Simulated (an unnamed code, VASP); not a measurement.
**Two plane-wave programs on Si2Ni**

```xyz
3
Lattice="0.0000 2.7560 2.7560 2.7560 0.0000 2.7560 2.7560 2.7560 0.0000" Properties=species:S:1:pos:R:3 pbc="T T T"
Ni    0.0000    0.0000    0.0000
Si    4.1340    4.1340    4.1340
Si    1.3780    1.3780    1.3780
```

Alike in both runs: task single point; functional LDA; k mesh 9 × 9 × 9; occupations fermi-dirac, width 0.05 eV; collinear spin.

|  | VASP | unnamed code |
| --- | --- | --- |
| version | VASP 6.6.1 | unnamed code |
| potentials or method | VASP PAW LDA potentials, release 64 (Ni, Si) | unnamed-code PAW |
| plane-wave cutoff (eV) | 520 | 420 |
| valence electrons in the cell | 18 | 26 |

The unnamed code gave:

| Item | Value |
| --- | --- |
| gap on the k mesh at the Fermi level (eV) | none |
| pressure (GPa) | -11.9 |
| net moment per atom (μB) | 0.00 |

Question: What did VASP give for the same quantities?

Answer: gap on the k mesh at the Fermi level (eV): none; pressure (GPa): -11.7; net moment per atom (μB): 0.00.

LDA's correlation is that of Perdew and Zunger in VASP and of Perdew and Wang (1992) in the unnamed code. A gap of «none» marks a metal or a gap that the smearing closes. VASP's potentials hold 18 valence electrons a cell and the unnamed code's 26, so a difference there can come from the potentials and not from the codes.

Run times:

- unnamed code: 2.3 s of wall time on 2 threads of an AMD EPYC 7R43 (Zen 3), started by `dft run input.yaml --threads 2 --pin off --max-ram 5632MiB --backend cpu --events-out ev --progress --plain --runs-dir out`.

Each run was timed once on a shared host, so it is rough. A time includes anything else that the run computed. The unnamed code was a development build.
